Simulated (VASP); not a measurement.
Write the native input for VASP 6.6.1 that does the following.

```
Task                   : single point
Functional             : PBE
Potentials or basis    : VASP PAW PBE potentials, release 64 (Hf_pv, B)
Cutoff                 : 500 eV
k mesh                 : 9 × 9 × 7
Occupations            : methfessel-paxton, width 0.1 eV
Spin                   : no spin polarisation
Dipole correction      : no
Further INCAR settings : ALGO = Normal; EDIFF = 1e-06; NBANDS = 15
```

The structure of HfB2 lies in POSCAR:

```
HfB2
1.0
    3.1400000000      0.0000000000      0.0000000000
   -1.5700000000      2.7193197679      0.0000000000
    0.0000000000      0.0000000000      3.4800000000
Hf B
1 2
Direct
    0.0000000000      0.0000000000      0.0000000000
    0.3333333333      0.6666666667      0.5000000000
    0.6666666667      0.3333333333      0.5000000000
```

These files were run (other wordings do the same):

INCAR

```
PREC = Accurate
ENCUT = 500
EDIFF = 1E-6
ISMEAR = 1
SIGMA = 0.1
LREAL = F
LASPH = T
NELM = 120
ALGO = Normal
ISIF = 2
LWAVE = F
LCHARG = F
GGA = PE
NBANDS = 15
GGA_COMPAT = F
```

KPOINTS

```
regular mesh
0
Gamma
  9 9 7
```

Potentials or basis: VASP PAW PBE potentials, release 64 (Hf_pv, B).

The run is started by

```sh
$ cat potpaw_PBE.64/Hf_pv/POTCAR potpaw_PBE.64/B/POTCAR > POTCAR
$ mpirun -np 1 vasp_std > vasp.out
```

Results of the run:

```yaml
Pressure: 1.0 GPa
Band_gap_on_the_k_mesh: zero (bands 8 and 9 overlap by 0.58 eV)
```

Caveat: spin-orbit coupling is left out, which moves the levels of the heavy elements.

It took 44 s on 1 thread of Intel Xeon 8259CL, with other jobs on the host, peak memory 0.12 GiB.
